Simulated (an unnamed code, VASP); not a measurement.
# Two plane-wave programs on SnSe2

The input INCAR:

```
  ALGO = Normal
  EDIFF = 1E-6
  ENCUT = 520
  ISIF = 2
  ISMEAR = -1
  LASPH = True
  LCHARG = False
  LREAL = False
  LWAVE = False
  NBANDS = 20
  NELM = 100
  PREC = Accurate
  SIGMA = 0.02
```

File KPOINTS:

```
k-points
0
Gamma
  4 4 4
```

The input POSCAR:

```
SnSe2
1.0
    0.0000000000      3.4068553702      3.4068553702
    3.4068553702      0.0000000000      3.4068553702
    3.4068553702      3.4068553702      0.0000000000
Sn Se
1 2
Direct
    0.0000000000      0.0000000000      0.0000000000
    0.2500000000      0.2500000000      0.2500000000
    0.7500000000      0.7500000000      0.7500000000
```

Input for the unnamed code:

```yaml
crystal:
  lattice:
    - [0.0, 3.4068553702, 3.4068553702]
    - [3.4068553702, 0.0, 3.4068553702]
    - [3.4068553702, 3.4068553702, 0.0]
  atoms:
    - { symbol: Sn, position: [0.0, 0.0, 0.0] }
    - { symbol: Se, position: [0.25, 0.25, 0.25] }
    - { symbol: Se, position: [0.75, 0.75, 0.75] }
kpoints:
  mp_grid: { grid: [4, 4, 4] }
hamiltonian:
  xc: lda
scf:
  occupations: { method: fermi_dirac, width: 0.02 }
  n_extra_bands: 4
output:
  forces: true
  stress: true
  eigenvalues: true
```

Alike in both runs: task single point; functional LDA; k mesh 4 × 4 × 4; occupations fermi-dirac, width 0.02 eV; no spin polarisation.

|  | VASP | unnamed code |
| --- | --- | --- |
| version | VASP 6.6.1 | unnamed code |
| potentials or method | VASP PAW LDA potentials, release 64 (Sn_d, Se) | plane waves |
| plane-wave cutoff (eV) | 520 | 420 |
| valence electrons in the cell | 26 | 46 |

```tsv
	VASP	unnamed code	unnamed code less VASP
pressure (GPa)	-2.4	-2.5	-0.05
```

LDA's correlation is that of Perdew and Zunger in VASP and of Perdew and Wang (1992) in the unnamed code. VASP's potentials hold 26 valence electrons a cell and the unnamed code's 46, so a difference there can come from the potentials and not from the codes.

The k mesh is coarse, so the values compare programs but aren't converged.

How long it took:

- unnamed code: 4.9 s of wall time on 4 threads of an Intel Xeon at 2.5 GHz (Skylake/Cascade Lake), started by `dft run input.yaml --threads 4 --pin off --max-ram 3686MiB --backend cpu --events-out ev --progress --plain --runs-dir out`.

Each time is that of a single run on a shared host, so it is rough. A run may also have computed things that aren't shown. The unnamed code was a development build.
